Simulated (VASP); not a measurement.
# CdS (F-43m) in VASP: notebook

CdS is run at these levels: r2SCAN; tasks: single point.

All numbers are computed with VASP 6.6.1; they aren't measurements. Logs are shortened: lines on timing, memory, paths and dates and some standing lists are left out, and cuts for length are marked.

### Step 1. The cell of the first run

It takes space group F-43m (No. 216, cubic). Conventional cell: a = 5.879 Å, b = 5.879 Å, c = 5.879 Å, α = 90.00°, β = 90.00°, γ = 90.00°. Cd (site symmetry -43m) has 4 S at 2.55 Å within 3.4 Å. S (site symmetry -43m) has 4 Cd at 2.55 Å within 3.4 Å.

### Step 2. Single point, r2SCAN, non-collinear spin, zero start, spin-orbit coupling

File POSCAR:

```
CdS
1.0
    0.0000000000      2.9394955286      2.9394955286
    2.9394955286      0.0000000000      2.9394955286
    2.9394955286      2.9394955286      0.0000000000
Cd S
1 1
Direct
    0.0000000000      0.0000000000      0.0000000000
    0.2500000000      0.2500000000      0.2500000000
```

File INCAR.step1:

```
SYSTEM = CdS
PREC = Accurate ; ENCUT = 550
ISMEAR = 0 ; SIGMA = 0.01
LREAL = .FALSE. ; LASPH = .TRUE.
NELM = 200 ; LNONCOLLINEAR = .TRUE.
MAGMOM = 0 0 0 0 0 0 ; LSORBIT = .TRUE.
GGA_COMPAT = .FALSE. ; NBANDS = 30
GGA = PE ; ALGO = Normal
EDIFF = 1E-5 ; LWAVE = .TRUE.
LCHARG = .FALSE.
```

File INCAR.step2:

```
SYSTEM = CdS
PREC = Accurate ; ENCUT = 550
EDIFF = 1E-6 ; ISMEAR = 0
SIGMA = 0.01 ; LREAL = .FALSE.
LASPH = .TRUE. ; NELM = 200
ALGO = Normal ; ISIF = 2
LWAVE = .FALSE. ; LCHARG = .TRUE.
LNONCOLLINEAR = .TRUE. ; MAGMOM = 0 0 0 0 0 0
LORBIT = 11 ; LSORBIT = .TRUE.
GGA_COMPAT = .FALSE. ; LORBMOM = .TRUE.
METAGGA = R2SCAN ; LMIXTAU = .TRUE.
LVHAR = .TRUE. ; NBANDS = 30
ISTART = 1
```

File KPOINTS:

```
regular mesh
0
G
  8 8 8
  0 0 0
```

Potentials or basis: VASP PAW PBE potentials, release 64 (Cd, S).

The run is started by

```
$ cat potpaw_PBE.64/Cd/POTCAR potpaw_PBE.64/S/POTCAR > POTCAR
$ cp INCAR.step1 INCAR
$ mpirun -np 1 vasp_ncl > vasp.out
$ cp INCAR.step2 INCAR
$ mpirun -np 1 vasp_ncl > vasp.out
```

OUTCAR:

```text
SYSTEM = CdS
   PREC = Accurate
   ENCUT = 550
   EDIFF = 1E-6
   ISMEAR = 0
   LREAL = .FALSE.
   LASPH = .TRUE.
   NELM = 200
   ISIF = 2
   LNONCOLLINEAR = .TRUE.
   LORBIT = 11
   LSORBIT = .TRUE.
   METAGGA = R2SCAN
   ISTART = 1

 ion  position               nearest neighbor table
   1  0.000  0.000  0.000-   2 2.55   2 2.55   2 2.55   2 2.55
   2  0.250  0.250  0.250-   1 2.55   1 2.55   1 2.55   1 2.55

  LATTYP: Found a face centered cubic cell.
 ALAT       =     5.8789910572

  Lattice vectors:

 A1 = (   0.0000000000,   2.9394955286,   2.9394955286)
 A2 = (   2.9394955286,   0.0000000000,   2.9394955286)
 A3 = (   2.9394955286,   2.9394955286,   0.0000000000)

Analysis of symmetry for initial positions (statically):
=====================================================================
 Subroutine PRICEL returns:
 Original cell was already a primitive cell.

 Routine SETGRP: Setting up the symmetry group for a
 face centered cubic supercell.

 Subroutine GETGRP returns: Found 24 space group operations
 (whereof 24 operations were pure point group operations)
 out of a pool of 48 trial point group operations.

The static configuration has the point symmetry T_d .

Analysis of symmetry for dynamics (positions and initial velocities):
=====================================================================
 Subroutine PRICEL returns:
 Original cell was already a primitive cell.

 Routine SETGRP: Setting up the symmetry group for a
 face centered cubic supercell.

 Subroutine GETGRP returns: Found 24 space group operations
 (whereof 24 operations were pure point group operations)
 out of a pool of 48 trial point group operations.

The dynamic configuration has the point symmetry T_d .

Analysis of structural, dynamic, and magnetic symmetry:
=====================================================================
 Subroutine PRICEL returns:
 Original cell was already a primitive cell.

 Routine SETGRP: Setting up the symmetry group for a
 face centered cubic supercell.

 Subroutine GETGRP returns: Found 24 space group operations
 (whereof 24 operations were pure point group operations)
 out of a pool of 48 trial point group operations.

The overall configuration has the point symmetry T_d .

 Subroutine INISYM returns: Found 24 space group operations
 (whereof 24 operations are pure point group operations),
 and found     1 'primitive' translations

----------------------------------------------------------------------------------------
[... 968 lines left out ...]
 -----------------------------------------------------------------------------------
    total drift:                                0.000000      0.000000      0.000000

  FREE ENERGIE OF THE ION-ELECTRON SYSTEM (eV)
  ---------------------------------------------------
  free  energy   TOTEN  =       -29.7138519931 eV

  energy  without entropy=      -29.7138519931  energy(sigma->0) =      -29.71385199

 orbital moment (x)

 # of ion     p       d       tot
 ----------------------------------------
  1         0.000   0.000   0.000
  2        -0.000   0.000  -0.000
 ----------------------------------------
            0.000   0.000   0.000

 orbital moment (y)

 # of ion     p       d       tot
 ----------------------------------------
  1         0.000   0.000   0.000
  2         0.000   0.000   0.000
 ----------------------------------------
            0.000   0.000   0.000

 orbital moment (z)

 # of ion     p       d       tot
 ----------------------------------------
  1         0.000   0.000   0.000
  2         0.000   0.000   0.000
 ----------------------------------------
            0.000   0.000   0.000

 Spin-Orbit-Coupling matrix elements

 Ion:    1  E_soc:     -0.0539281
 l=   1
     0.0000000    -0.0021808    -0.0021808
    -0.0021808     0.0000000    -0.0021808
    -0.0021808    -0.0021808     0.0000000
 l=   2
     0.0000000    -0.0013900     0.0000000    -0.0013900    -0.0054172
    -0.0013900     0.0000000    -0.0040629    -0.0013900    -0.0013543
     0.0000000    -0.0040629     0.0000000    -0.0040629     0.0000000
    -0.0013900    -0.0013900    -0.0040629     0.0000000    -0.0013543
    -0.0054172    -0.0013543     0.0000000    -0.0013543     0.0000000
 l=   3
     0.0000000     0.0000000     0.0000000     0.0000000     0.0000000     0.0000000     0.0000000
     0.0000000     0.0000000     0.0000000     0.0000000     0.0000000     0.0000000     0.0000000
     0.0000000     0.0000000     0.0000000     0.0000000     0.0000000     0.0000000     0.0000000
     0.0000000     0.0000000     0.0000000     0.0000000     0.0000000     0.0000000     0.0000000
     0.0000000     0.0000000     0.0000000     0.0000000     0.0000000     0.0000000     0.0000000
     0.0000000     0.0000000     0.0000000     0.0000000     0.0000000     0.0000000     0.0000000
     0.0000000     0.0000000     0.0000000     0.0000000     0.0000000     0.0000000     0.0000000

 Ion:    2  E_soc:     -0.0019644
 l=   1
     0.0000000    -0.0003274    -0.0003274
    -0.0003274     0.0000000    -0.0003274
    -0.0003274    -0.0003274     0.0000000
 l=   2
     0.0000000     0.0000000     0.0000000     0.0000000     0.0000000
     0.0000000     0.0000000     0.0000000     0.0000000     0.0000000
     0.0000000     0.0000000     0.0000000     0.0000000     0.0000000
     0.0000000     0.0000000     0.0000000     0.0000000     0.0000000
     0.0000000     0.0000000     0.0000000     0.0000000     0.0000000
 l=   3
     0.0000000     0.0000000     0.0000000     0.0000000     0.0000000     0.0000000     0.0000000
     0.0000000     0.0000000     0.0000000     0.0000000     0.0000000     0.0000000     0.0000000
     0.0000000     0.0000000     0.0000000     0.0000000     0.0000000     0.0000000     0.0000000
     0.0000000     0.0000000     0.0000000     0.0000000     0.0000000     0.0000000     0.0000000
     0.0000000     0.0000000     0.0000000     0.0000000     0.0000000     0.0000000     0.0000000
     0.0000000     0.0000000     0.0000000     0.0000000     0.0000000     0.0000000     0.0000000
     0.0000000     0.0000000     0.0000000     0.0000000     0.0000000     0.0000000     0.0000000

 total charge

# of ion       s       p       d       tot
------------------------------------------
    1        0.401   0.308   9.582  10.291
    2        1.311   2.422   0.000   3.733
--------------------------------------------------
tot          1.713   2.730   9.582  14.024

 magnetization (x)

# of ion       s       p       d       tot
------------------------------------------
    1        0.000   0.000   0.000   0.000
    2        0.000   0.000   0.000   0.000
--------------------------------------------------
tot          0.000   0.000   0.000   0.000

 magnetization (y)

# of ion       s       p       d       tot
------------------------------------------
    1       -0.000   0.000   0.000  -0.000
    2        0.000   0.000   0.000   0.000
--------------------------------------------------
tot         -0.000   0.000   0.000  -0.000

 magnetization (z)

# of ion       s       p       d       tot
------------------------------------------
    1       -0.000   0.000   0.000   0.000
    2       -0.000   0.000   0.000  -0.000
--------------------------------------------------
tot         -0.000   0.000   0.000   0.000
```

OSZICAR.step1:

```text
N       E                     dE             d eps       ncg     rms          rms(c)
DAV:   1     0.131011512204E+03    0.13101E+03   -0.90079E+03  2596   0.115E+03
DAV:   2     0.451845362369E+00   -0.13056E+03   -0.12399E+03  2860   0.295E+02
DAV:   3    -0.664724642778E+01   -0.70991E+01   -0.70492E+01  3038   0.702E+01
DAV:   4    -0.671483121756E+01   -0.67585E-01   -0.67548E-01  2918   0.662E+00
DAV:   5    -0.671583925767E+01   -0.10080E-02   -0.10080E-02  3192   0.790E-01    0.785E+00
DAV:   6    -0.618131461068E+01    0.53452E+00   -0.74284E-01  3442   0.123E+01    0.624E+00
DAV:   7    -0.616875426244E+01    0.12560E-01   -0.27272E-01  2958   0.372E+00    0.317E+00
DAV:   8    -0.616900881060E+01   -0.25455E-03   -0.26271E-02  2932   0.212E+00    0.418E-01
DAV:   9    -0.616818975132E+01    0.81906E-03   -0.33508E-03  2934   0.956E-01    0.228E-01
DAV:  10    -0.616835488884E+01   -0.16514E-03   -0.57602E-04  2904   0.176E-01    0.742E-02
DAV:  11    -0.616847973795E+01   -0.12485E-03   -0.24268E-04  3072   0.196E-01    0.501E-02
DAV:  12    -0.616848161173E+01   -0.18738E-05   -0.81528E-05  2832   0.103E-01
   1 F= -.61684816E+01 E0= -.61684816E+01  d E =-.751918E-52  mag=     0.0000    -0.0000    -0.0000
```

Run time: 13 min. Hardware: 1 thread of Oxide Virtual Turin-like, shared host; peak memory 0.39 GiB.

Results:

```yaml
Free_energy: -29.7139 eV
Pressure: 0.2 GPa
Net_moment: 0.00 μB per cell
Valence_electrons_inside_the_program's_atomic_spheres: Cd 10.29; S 3.73
```

Moments on the atoms (μB; x, y, z):
```
Cd  0.00 0.00 0.00
S   0.00 0.00 0.00
```

Caveat: the PAW data sets were made with another functional, which shifts forces and pressure a little.

### Step 3. Single point, r2SCAN, non-collinear spin, zero start, spin-orbit coupling

POSCAR is that of step 2.

File INCAR.step1:

```
ALGO = Normal ; EDIFF = 1E-5
ENCUT = 550 ; GGA = PE
GGA_COMPAT = F ; ISMEAR = 0
LASPH = T ; LCHARG = F
LREAL = F ; LSORBIT = T
LWAVE = T ; MAGMOM = 0 0 0 0 0 0
NBANDS = 30 ; NELM = 200
PREC = Accurate ; SIGMA = 0.01
```

File INCAR.step2:

```
ALGO = Normal ; EDIFF = 1E-6
ENCUT = 550 ; GGA_COMPAT = F
ISIF = 2 ; ISMEAR = 0
ISTART = 1 ; LASPH = T
LCHARG = F ; LMIXTAU = T
LORBIT = 11 ; LORBMOM = T
LREAL = F ; LSORBIT = T
LWAVE = F ; MAGMOM = 0 0 0 0 0 0
METAGGA = R2SCAN ; NBANDS = 30
NELM = 200 ; PREC = Accurate
SIGMA = 0.01
```

File KPOINTS:

```
k-points
0
Gamma
  8 8 8
```

Potentials or basis: VASP PAW PBE potentials, release 64 (Cd, S).

The run is started by

```
$ cat potpaw_PBE.64/Cd/POTCAR potpaw_PBE.64/S/POTCAR > POTCAR
$ cp INCAR.step1 INCAR
$ mpirun -np 1 vasp_ncl > vasp.out
$ cp INCAR.step2 INCAR
$ mpirun -np 1 vasp_ncl > vasp.out
```

It took 14 min on 1 thread of Oxide Virtual Turin-like, shared host; peak memory 0.39 GiB.

The run converged. Its results:

```
Free energy                                           : -29.7139 eV
Pressure                                              : 0.2 GPa
Net moment                                            : 0.00 μB per cell
Valence electrons inside the program's atomic spheres : Cd 10.29; S 3.73
```

Moments on the atoms (μB; x, y, z):
```
Cd  0.00 0.00 0.00
S   0.00 0.00 0.00
```

Caveat: the PAW data sets were made with another functional, which shifts forces and pressure a little.
